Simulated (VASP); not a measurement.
# VN (Fm-3m) in VASP: settings compared

The runs below take VN through single point, with LDA, BLYP, PBE.

Everything below comes from runs of VASP 6.6.1. Logs are shortened: lines on timing, memory, paths and dates and some standing lists are left out, and cuts for length are marked.

## Step 1: The cell of the first run

It takes space group Fm-3m (No. 225, cubic). Conventional cell: a = 4.125 Å, b = 4.125 Å, c = 4.125 Å, α = 90.00°, β = 90.00°, γ = 90.00°. V (site symmetry m-3m) has 6 N at 2.06 Å within 2.7 Å. N (site symmetry m-3m) has 6 V at 2.06 Å within 2.7 Å.

## Step 2: Single point, LDA, collinear spin, ferromagnetic start

File INCAR:

```
SYSTEM = VN
PREC     = Accurate       ! precision mode
ENCUT    = 600            ! plane-wave cutoff, eV
EDIFF    = 1E-6           ! SCF threshold, eV
ISMEAR   = 0              ! smearing method
SIGMA    = 0.096          ! smearing width, eV
LREAL    = .False.        ! projectors in reciprocal space
LASPH    = .True.         ! aspherical terms in the spheres
NELM     = 200            ! most SCF steps
ALGO     = Normal         ! electronic algorithm
ISIF     = 2              ! what is computed and relaxed
LWAVE    = .False.        ! write WAVECAR
LCHARG   = .False.        ! write CHGCAR
ISPIN    = 2              ! spin polarisation
MAGMOM   = 0.3 0          ! initial moments
LORBIT   = 11             ! projections on sites
LMAXMIX  = 4              ! l up to which the mixer works
NBANDS   = 20             ! bands
GGA_COMPAT= .False.
```

File KPOINTS:

```
regular mesh
0
Gamma
  6 6 6
  0 0 0
```

File POSCAR:

```
VN
1.0
    0.0000000000      2.0624650000      2.0624650000
    2.0624650000      0.0000000000      2.0624650000
    2.0624650000      2.0624650000      0.0000000000
V N
1 1
Direct
    0.3040000000      0.6850000000      0.3070000000
    0.8040000000      1.1850000000      0.8070000000
```

Potentials or basis: VASP PAW LDA potentials, release 64 (V_sv, N).

The run is started by

```bash
> cat potpaw_LDA.64/V_sv/POTCAR potpaw_LDA.64/N/POTCAR > POTCAR
> mpirun -np 1 vasp_std > vasp.out
```

OUTCAR:

```text
SYSTEM = VN
   PREC = Accurate
   ENCUT = 600
   EDIFF = 1E-6
   ISMEAR = 0
   LREAL = .False.
   LASPH = .True.
   NELM = 200
   ISIF = 2
   ISPIN = 2
   LORBIT = 11

 ion  position               nearest neighbor table
   1  0.304  0.685  0.307-   2 2.06   2 2.06   2 2.06   2 2.06   2 2.06   2 2.06
   2  0.804  0.185  0.807-   1 2.06   1 2.06   1 2.06   1 2.06   1 2.06   1 2.06

  LATTYP: Found a face centered cubic cell.
 ALAT       =     4.1249300000

  Lattice vectors:

 A1 = (   0.0000000000,   2.0624650000,   2.0624650000)
 A2 = (   2.0624650000,   0.0000000000,   2.0624650000)
 A3 = (   2.0624650000,   2.0624650000,   0.0000000000)

Analysis of symmetry for initial positions (statically):
=====================================================================
 Subroutine PRICEL returns:
 Original cell was already a primitive cell.

 Routine SETGRP: Setting up the symmetry group for a
 face centered cubic supercell.

 Subroutine GETGRP returns: Found 48 space group operations
 (whereof  1 operations were pure point group operations)
 out of a pool of 48 trial point group operations.

The static configuration has the point symmetry C_1 .
 The point group associated with its full space group is O_h .

Analysis of symmetry for dynamics (positions and initial velocities):
=====================================================================
 Subroutine PRICEL returns:
 Original cell was already a primitive cell.

 Routine SETGRP: Setting up the symmetry group for a
 face centered cubic supercell.

 Subroutine GETGRP returns: Found 48 space group operations
 (whereof  1 operations were pure point group operations)
 out of a pool of 48 trial point group operations.

The dynamic configuration has the point symmetry C_1 .
 The point group associated with its full space group is O_h .

Analysis of structural, dynamic, and magnetic symmetry:
=====================================================================
 Subroutine PRICEL returns:
 Original cell was already a primitive cell.

 Routine SETGRP: Setting up the symmetry group for a
 face centered cubic supercell.

 Subroutine GETGRP returns: Found 48 space group operations
 (whereof  1 operations were pure point group operations)
 out of a pool of 48 trial point group operations.

The overall configuration has the point symmetry C_1 .
 The point group associated with its full space group is O_h .

 Subroutine INISYM returns: Found 48 space group operations
 (whereof  1 operations are pure point group operations),
 and found     1 'primitive' translations

----------------------------------------------------------------------------------------

                                     Primitive cell

  volume of cell :      17.5465

  direct lattice vectors                    reciprocal lattice vectors
     0.000000000  2.062465000  2.062465000    -0.242428356  0.242428356  0.242428356
     2.062465000  0.000000000  2.062465000     0.242428356 -0.242428356  0.242428356
     2.062465000  2.062465000  0.000000000     0.242428356  0.242428356 -0.242428356

  length of vectors
     2.916765975  2.916765975  2.916765975     0.419898230  0.419898230  0.419898230

  position of ions in fractional coordinates (direct lattice)
     0.304000000  0.685000000  0.307000000
     0.804000000  0.185000000  0.807000000

  ion indices of the primitive-cell ions
   primitive index   ion index
                 1           1
                 2           2

----------------------------------------------------------------------------------------

 KPOINTS: regular mesh

Automatic generation of k-mesh.
 Grid dimensions read from file:
 generate k-points for:    6    6    6

 Generating k-lattice:

  Cartesian coordinates                     Fractional coordinates (reciprocal lattice)
    -0.040404726  0.040404726  0.040404726     0.166666667  0.000000000  0.000000000
     0.040404726 -0.040404726  0.040404726     0.000000000  0.166666667  0.000000000
     0.040404726  0.040404726 -0.040404726     0.000000000  0.000000000  0.166666667

  Length of vectors
     0.069983038  0.069983038  0.069983038

  Shift w.r.t. Gamma in fractional coordinates (k-lattice)
     0.000000000  0.000000000  0.000000000

 Subroutine IBZKPT returns following result:
 ===========================================

 Found     16 irreducible k-points:

 Following reciprocal coordinates:
            Coordinates               Weight
  0.000000  0.000000  0.000000      1.000000
  0.166667  0.000000  0.000000      8.000000
  0.333333  0.000000  0.000000      8.000000
  0.500000  0.000000  0.000000      4.000000
  0.166667  0.166667  0.000000      6.000000
  0.333333  0.166667  0.000000     24.000000
[... 8 lines left out ...]
 -0.333333  0.333333  0.166667     24.000000
 -0.333333  0.500000  0.166667     12.000000
   k-points           NKPTS =     16   k-points in BZ     NKDIM =     16   number of bands    NBANDS=     20
   number of dos      NEDOS =    301   number of ions     NIONS =      2
   total plane-waves  NPLWV =  13824
   dimension x,y,z NGX =    24 NGY =   24 NGZ =   24
   dimension x,y,z NGXF=    48 NGYF=   48 NGZF=   48
   ions per type =               1   1
   NGX,Y,Z   is equivalent  to a cutoff of  13.68, 13.68, 13.68 a.u.
   NGXF,Y,Z  is equivalent  to a cutoff of  27.36, 27.36, 27.36 a.u.
 SYSTEM =  VN
   PREC   = accura    normal or accurate (medium, high low for compatibility)
   ISTART =      0    job   : 0-new  1-cont  2-samecut
   ICHARG =      2    charge: 1-file 2-atom 10-const
   ISPIN  =      2    spin polarized calculation?
   LNONCOLLINEAR =      F non collinear calculations
   LSORBIT =      F    spin-orbit coupling
   LASPH  =      T    aspherical Exc in radial PAW
   ENCUT  =  600.0 eV  44.10 Ry    6.64 a.u.   5.83  5.83  5.83*2*pi/ulx,y,z
   NELM   =    200;   NELMIN=  2; NELMDL= -5     # of ELM steps
   EDIFF  = 0.1E-05   stopping-criterion for ELM
   LREAL  =      F    real-space projection
[... 7 lines left out ...]
   TEBEG  =    0.0;   TEEND  =   0.0 temperature during run
   PSTRESS=    0.0 pullay stress
   NELECT =      18.0000    total number of electrons
   NUPDOWN=      -1.0000    fix difference up-down
   EMIN   =  10.00;   EMAX   =-10.00  energy-range for DOS
   EFERMI =   0.00;   METHOD = LEGACY
   ISMEAR =     0;   SIGMA  =   0.10  broadening in eV -4-tet -1-fermi 0-gaus
   EFERMI_NEDOS =   21; number of points for ismear=-14 and -15
   IALGO  =     38    algorithm
   IMIX   =      4    mixing-type and parameters
     AMIX     =   0.40;   BMIX     =  1.00
     AMIX_MAG =   1.60;   BMIX_MAG =  1.00
  volume/ion in A,a.u.               =       8.77        59.20
  Fermi-wavevector in a.u.,A,eV,Ry     =   1.651084  3.120096 37.090533  2.726077
  Thomas-Fermi vector in A             =   2.739923
   LORBIT       =     11    0 simple, 1 ext, 2 COOP (PROOUT), +10 PAW based schemes
   GGA     = CA    functional components
   LHFCALC =     F    Hartree Fock is set to
   AEXX    =    0.0000 exact exchange contribution
   IVDW    =     0    specifies the selected vdW correction
   LEPSILON=     F    determine dielectric tensor
   LRPA    =     F    only Hartree local field effects (RPA)
 spin polarized calculation
 Gauss-broadening in eV      SIGMA  =   0.10
  energy-cutoff  :      600.00
  volume of cell :       17.55
 maximum number of plane-waves:       596
   NGX = 11   NGY = 11   NGZ = 11

 number of electron      17.9999999 magnetization       0.3056841

 Free energy of the ion-electron system (eV)
  ---------------------------------------------------
  ext. energy  EPLUGINS =         0.00000000
  ---------------------------------------------------
  free energy    TOTEN  =       -21.43092448 eV

  energy without entropy =      -21.42322300  energy(sigma->0) =      -21.42707374

 E-fermi :  11.7368     XC(G=0): -13.9456

 val. band max:       11.6542128085   @ k =  -0.3333   0.3333   0.1667
 cond. band min:      11.7752376286   @ k =  -0.1667   0.1667   0.0000
 fundamental gap:      0.1210248201
 Fermi energy:        11.7368369033

 spin component 1

 k-point     1 :       0.0000    0.0000    0.0000
  band No.  band energies     occupation
      1     -53.0654      1.00000
      2     -27.1169      1.00000
      3     -27.1169      1.00000
      4     -27.1169      1.00000
      5      -6.0490      1.00000
      6       9.4742      1.00000
[... 12 lines left out ...]
     19      39.1299      0.00000
     20      39.1299      0.00000

 k-point     2 :       0.1667    0.0000    0.0000
  band No.  band energies     occupation
      1     -53.0462      1.00000
      2     -27.2463      1.00000
      3     -27.1289      1.00000
      4     -27.1289      1.00000
      5      -5.4941      1.00000
      6       7.0966      1.00000
[... 314 lines left out ...]
 k-point    16 :      -0.3333    0.5000    0.1667
  band No.  band energies     occupation
      1     -52.9633      1.00000
      2     -27.4825      1.00000
      3     -27.3506      1.00000
      4     -27.2925      1.00000
      5      -3.8821      1.00000
      6       5.1880      1.00000
[... 12 lines left out ...]
     19      35.4240      0.00000
     20      41.2215      0.00000
 Fermi energy:        11.7368369033

 spin component 2

 k-point     1 :       0.0000    0.0000    0.0000
  band No.  band energies     occupation
      1     -52.7803      1.00000
      2     -26.8386      1.00000
      3     -26.8386      1.00000
      4     -26.8386      1.00000
      5      -6.0241      1.00000
      6       9.4755      1.00000
[... 12 lines left out ...]
     19      39.2323      0.00000
     20      39.2323      0.00000

 k-point     2 :       0.1667    0.0000    0.0000
  band No.  band energies     occupation
      1     -52.7609      1.00000
      2     -26.9701      1.00000
      3     -26.8507      1.00000
      4     -26.8507      1.00000
      5      -5.4698      1.00000
      6       7.1650      1.00000
[... 314 lines left out ...]
 k-point    16 :      -0.3333    0.5000    0.1667
  band No.  band energies     occupation
      1     -52.6770      1.00000
      2     -27.2089      1.00000
      3     -27.0752      1.00000
      4     -27.0166      1.00000
      5      -3.8663      1.00000
      6       5.2416      1.00000
[... 12 lines left out ...]
     19      35.5094      0.00000
     20      41.2634      0.00000

------------------------ aborting loop because EDIFF is reached ----------------------------------------

  FORCE on cell =-STRESS in cart. coord.  units (eV):
  Direction    XX          YY          ZZ          XY          YZ          ZX
  --------------------------------------------------------------------------------------
  -------------------------------------------------------------------------------------
  Total       -1.9179219     -1.9179219     -1.9179219      0.0000000      0.0000000      0.0000000
  in kB     -175.1264483   -175.1264483   -175.1264483      0.0000000      0.0000000      0.0000000
  external PRESSURE =    -175.1264483 kB  Pullay stress =       0.0000000 kB

 VOLUME and BASIS-vectors are now :
 -----------------------------------------------------------------------------
  energy-cutoff  :      600.00
  volume of cell :       17.55
      direct lattice vectors                 reciprocal lattice vectors
     0.000000000  2.062465000  2.062465000    -0.242428356  0.242428356  0.242428356
     2.062465000  0.000000000  2.062465000     0.242428356 -0.242428356  0.242428356
     2.062465000  2.062465000  0.000000000     0.242428356  0.242428356 -0.242428356

 POSITION                                       TOTAL-FORCE (eV/Angst)
 -----------------------------------------------------------------------------------
      2.04597      1.26017      2.03978        -0.000000     -0.000000     -0.000000
      2.04597      3.32263      2.03978         0.000000      0.000000      0.000000
 -----------------------------------------------------------------------------------
    total drift:                               -0.000005      0.000005      0.000010

  FREE ENERGIE OF THE ION-ELECTRON SYSTEM (eV)
  ---------------------------------------------------
  free  energy   TOTEN  =       -21.4309244768 eV

  energy  without entropy=      -21.4232229968  energy(sigma->0) =      -21.42707374

 total charge

# of ion       s       p       d       tot
------------------------------------------
    1        2.241   6.279   3.176  11.696
    2        1.229   2.476   0.000   3.705
--------------------------------------------------
tot          3.471   8.755   3.176  15.401

 magnetization (x)

# of ion       s       p       d       tot
------------------------------------------
    1        0.001   0.001   0.295   0.297
    2       -0.001  -0.008   0.000  -0.008
--------------------------------------------------
tot          0.000  -0.006   0.295   0.288
```

Run time: 17 s. Hardware: 1 thread of Intel Xeon 8259CL, shared host; peak memory 0.14 GiB.

Results:

```
Free energy                                           : -21.4309 eV
Pressure                                              : -17.5 GPa
Net moment                                            : 0.31 μB per cell
Site moments                                          : V +0.30; N -0.01 μB
Valence electrons inside the program's atomic spheres : V 11.70; N 3.71
```

Caveat: the k points lie up to 0.44 Å⁻¹ apart; a moment this small can come from the mesh or the smearing. With open d or f shells a metallic result of LDA can be an artefact of self-interaction; +U or a hybrid may open a gap.

## Step 3: Single point, BLYP, collinear spin, ferromagnetic start

File INCAR:

```
SYSTEM = VN
  AGGAC = 1.0
  AGGAX = 1.0
  ALDAC = 0.0
  ALDAX = 1.0
  ALGO = Normal
  EDIFF = 1E-6
  ENCUT = 600
  GGA = B5
  GGA_COMPAT = .False.
  ISIF = 2
  ISMEAR = 0
  ISPIN = 2
  LASPH = .True.
  LCHARG = .True.
  LELF = .True.
  LMAXMIX = 4
  LORBIT = 11
  LREAL = .False.
  LVHAR = .True.
  LWAVE = .False.
  MAGMOM = 0.3 0
  NBANDS = 20
  NELM = 200
  PREC = Accurate
  SIGMA = 0.1
```

File KPOINTS:

```
k-points
0
Gamma
  6 6 6
  0 0 0
```

File POSCAR:

```
VN
1.0
    0.0000000000      2.0624650000      2.0624650000
    2.0624650000      0.0000000000      2.0624650000
    2.0624650000      2.0624650000      0.0000000000
V N
1 1
Direct
    0.0000000000      0.0000000000      0.0000000000
    0.5000000000      0.5000000000      0.5000000000
```

Potentials or basis: VASP PAW PBE potentials, release 64 (V_sv, N).

The run is started by

```bash
> cat potpaw_PBE.64/V_sv/POTCAR potpaw_PBE.64/N/POTCAR > POTCAR
> mpirun -np 1 vasp_std > vasp.out
```

Wall time 30 s (1 thread of Intel Xeon 8259CL, shared host); peak memory 0.15 GiB.

Results (log left out):

| Quantity | Value |
| --- | --- |
| Free energy | -17.7155 eV |
| Pressure | 11.3 GPa |
| Net moment | 0.35 μB per cell |
| Site moments | V +0.34; N -0.01 μB |
| Valence electrons inside the program's atomic spheres | V 11.68; N 3.78 |

Levels at points of the mesh, in eV from the Fermi level:
Spin up:
```csv
k point,band 7,band 8,band 9,band 10,band 11,band 12
"(0.00, 0.00, 0.00)",-2.24,-2.24,-1.66,-1.66,-1.66,-0.52
"(0.50, 0.00, 0.00)",-6.06,-6.06,0.37,0.37,1.26,4.86
"(0.50, 0.50, 0.00)",-3.79,-3.62,-3.62,0.42,0.95,0.95
```
Spin down:
```
           k point  band 6  band 7  band 8  band 9  band 10  band 11  band 12  band 13
(0.00, 0.00, 0.00)   -2.26   -2.26   -2.26   -1.32    -1.32    -1.32    -0.33    -0.33
(0.50, 0.00, 0.00)   -8.65   -6.00   -6.00    0.75     0.75     1.58     5.00     5.00
(0.50, 0.50, 0.00)   -6.46   -3.62   -3.62   -3.51     0.62     1.36     1.36     2.77
```

Caveat: the k points lie up to 0.44 Å⁻¹ apart; a moment this small can come from the mesh or the smearing; the PAW data sets were made with another functional, which shifts forces and pressure a little. With open d or f shells a metallic result of BLYP can be an artefact of self-interaction; +U or a hybrid may open a gap.

## Step 4: Single point, PBE, collinear spin, ferromagnetic start

File INCAR:

```
PREC = Accurate ; ENCUT = 600
EDIFF = 1E-6 ; ISMEAR = 0
SIGMA = 0.1 ; LREAL = False
LASPH = True ; NELM = 200
ALGO = Normal ; ISIF = 2
LWAVE = False ; LCHARG = False
ISPIN = 2 ; MAGMOM = 0.3 0
LORBIT = 11 ; LMAXMIX = 4
GGA = PE ; NELECT = 17.75
NBANDS = 20 ; GGA_COMPAT = False
```

File KPOINTS:

```
Automatic mesh
0
Gamma
  6 6 6
```

POSCAR is that of step 3.

The run is started by

```bash
> cat potpaw_PBE.64/V_sv/POTCAR potpaw_PBE.64/N/POTCAR > POTCAR
> mpirun -np 1 vasp_std > vasp.out
```

Run time: 19 s. Hardware: 1 thread of Intel Xeon 8259CL, shared host; peak memory 0.15 GiB.

Results (log left out):

```yaml
Free_energy: -22.2279 eV
Net_moment: 0.00 μB per cell
Valence_electrons_inside_the_program's_atomic_spheres: V 11.52; N 3.70
```

Levels at points of the mesh, in eV from the Fermi level:
Spin up:
| k point | band 5 | band 6 | band 7 | band 8 | band 9 | band 10 | band 11 | band 12 | band 13 | band 14 |
| --- | --- | --- | --- | --- | --- | --- | --- | --- | --- | --- |
| (0.00, 0.00, 0.00) | -17.63 | -1.95 | -1.95 | -1.95 | -1.44 | -1.44 | -1.44 | -0.44 | -0.44 | 6.30 |
| (0.50, 0.00, 0.00) | -14.97 | -8.55 | -5.84 | -5.84 | 0.59 | 0.59 | 1.49 | 4.99 | 4.99 | 6.64 |
| (0.50, 0.50, 0.00) | -15.87 | -6.34 | -3.61 | -3.37 | -3.37 | 0.49 | 1.18 | 1.18 | 2.63 | 10.68 |
Spin down:
| k point | band 6 | band 7 | band 8 | band 9 | band 10 | band 11 | band 12 | band 13 |
| --- | --- | --- | --- | --- | --- | --- | --- | --- |
| (0.00, 0.00, 0.00) | -1.95 | -1.95 | -1.95 | -1.44 | -1.44 | -1.44 | -0.44 | -0.44 |
| (0.50, 0.00, 0.00) | -8.55 | -5.84 | -5.84 | 0.59 | 0.59 | 1.49 | 4.99 | 4.99 |
| (0.50, 0.50, 0.00) | -6.34 | -3.61 | -3.37 | -3.37 | 0.49 | 1.18 | 1.18 | 2.63 |

Caveat: the k points lie up to 0.44 Å⁻¹ apart; the cell carries a net charge on a neutralising background, which shifts energy and pressure; the cell is charged against a uniform background, so pressure and absolute levels hang on convention.
